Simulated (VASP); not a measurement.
Si3N4: single point with PBE

The system is Si3N4.

```
Si N
1.0
     7.66339    0.00000    0.00000
    -3.83169    6.63669    0.00000
     0.00000    0.00000    5.85228
Si N
12 16
Cartesian
  -1.3901 5.4752 2.1946
  2.2267 1.5337 0.7315
  4.0466 3.9415 0.7315
  -0.2149 2.6952 2.1946
  1.6050 5.1030 2.1946
  5.2218 1.1615 0.7315
  -1.3901 5.4752 5.1207
  2.2267 1.5337 3.6577
  4.0466 3.9415 3.6577
  -0.2149 2.6952 5.1207
  1.6050 5.1030 5.1207
  5.2218 1.1615 3.6577
  0.0000 4.4245 2.1946
  3.8317 2.2122 0.7315
  4.8600 4.4465 2.1946
  -1.4208 6.4321 0.7315
  2.4491 4.6511 0.7315
  1.3826 1.9856 2.1946
  -1.0283 2.1901 0.7315
  5.2525 0.2046 2.1946
  0.0000 4.4245 5.1207
  3.8317 2.2122 3.6577
  4.8600 4.4465 5.1207
  -1.4208 6.4321 3.6577
  2.4491 4.6511 3.6577
  1.3826 1.9856 5.1207
  -1.0283 2.1901 3.6577
  5.2525 0.2046 5.1207
```

| Property | Result |
| --- | --- |
| Program | VASP 6.6.1 |
| Task | single point |
| Functional | PBE |
| Potentials or basis | VASP PAW PBE potentials, release 64 (Si, N) |
| Cutoff | 600 eV |
| k mesh | 1 × 1 × 1 |
| Occupations | gaussian, width 0.01 eV |
| Spin | no spin polarisation |
| Dipole correction | no |
| Further INCAR settings | ALGO = Normal; EDIFF = 1e-06; NBANDS = 84 |

- Pressure: 0.0 GPa
- Largest force: 0.469 eV/Å

Forces on the atoms (eV/Å):
```
Si  -0.048  0.289  0.000
Si  -0.274  0.103  0.000
Si   0.226  0.185  0.000
Si  -0.226 -0.185  0.000
Si   0.274 -0.103  0.000
Si   0.048 -0.289  0.000
Si  -0.048  0.289  0.000
Si  -0.274  0.103  0.000
Si   0.226  0.185  0.000
Si  -0.226 -0.185  0.000
Si   0.274 -0.103  0.000
Si   0.048 -0.289  0.000
N    0.000  0.000  0.000
N    0.000  0.000  0.000
N   -0.431 -0.186  0.000
N   -0.055 -0.466  0.000
N   -0.376  0.280  0.000
N    0.376 -0.280  0.000
N    0.431  0.186  0.000
N    0.055  0.466  0.000
N    0.000  0.000  0.000
N    0.000  0.000  0.000
N   -0.431 -0.186  0.000
N   -0.055 -0.466  0.000
N   -0.376  0.280  0.000
N    0.376 -0.280  0.000
N    0.431  0.186  0.000
N    0.055  0.466  0.000
```

Stress tensor (GPa, compression positive):
```
-4.63  0.00  0.00
 0.00 -4.63  0.00
 0.00  0.00  9.18
```

Levels at points of the mesh, in eV from the Fermi level:
```csv
k point,band 62,band 63,band 64,band 65,band 66,band 67
"(0.00, 0.00, 0.00)",-0.33,-0.31,-0.07,4.28,4.65,4.69
```

Run time: 81 s on 1 thread of Intel Xeon 8481C (shared host), peak memory 0.44 GiB.

Caveat: the k points lie up to 1.07 Å⁻¹ apart, too coarse for converged energies, forces and pressures.
